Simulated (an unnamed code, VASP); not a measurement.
BeP2Pb2 in VASP and in the unnamed code

```
CELL_PARAMETERS angstrom
2.01768 1.16491 8.24983
-2.01768 1.16491 8.24983
0.00000 -2.32981 8.24983
ATOMIC_POSITIONS crystal
Be 0.00000 0.00000 0.00000
P 0.45782 0.45782 0.45782
P 0.54218 0.54218 0.54218
Pb 0.26989 0.26989 0.26989
Pb 0.73011 0.73011 0.73011
```

Alike in both runs: task single point; functional r2SCAN; dispersion rVV10; k mesh 8 × 8 × 8; occupations fermi-dirac, width 0.03 eV; no spin polarisation.

|  | VASP | unnamed code |
| --- | --- | --- |
| version | VASP 6.6.1 | unnamed code |
| potentials or method | VASP PAW PBE potentials, release 64 (Be, P, Pb_d) | plane waves, PAW |
| plane-wave cutoff (eV) | 520 | 500 |
| valence electrons in the cell | 40 | 40 |

|  | VASP | unnamed code | unnamed code less VASP |
| --- | --- | --- | --- |
| pressure (GPa) | 0.0 | 0.1 | +0.01 |
| traceless stress, the component that is largest in VASP (GPa) | 0.05 | 0.26 | +0.210 |
| rms of the force components (eV/Å) | 0.027 | 0.021 | -0.0064 |

VASP's potentials were made for PBE, not for r2SCAN. Atom by atom the forces differ by 0.037 eV/Å (rms over components).

Neither program's run includes spin-orbit coupling.

Run times:

|  | VASP | unnamed code |
| --- | --- | --- |
| wall time | not given | 38 s |
| run on | 1 core | 2 threads |
| processor | Intel Xeon Platinum 8259CL (Skylake/Cascade Lake) | AMD EPYC (Zen 3) |
| launch command | `mpirun -np 1 vasp_std > vasp.out` | `dft run input.yaml --threads 2 --pin off --max-ram 2211MiB --backend cpu --events-out ev --progress --plain --runs-dir out` |

Each run was timed once on a host shared with other jobs, which can slow it. A time includes anything else that the run computed. The unnamed code was a development build. These times show the scale of the cost.
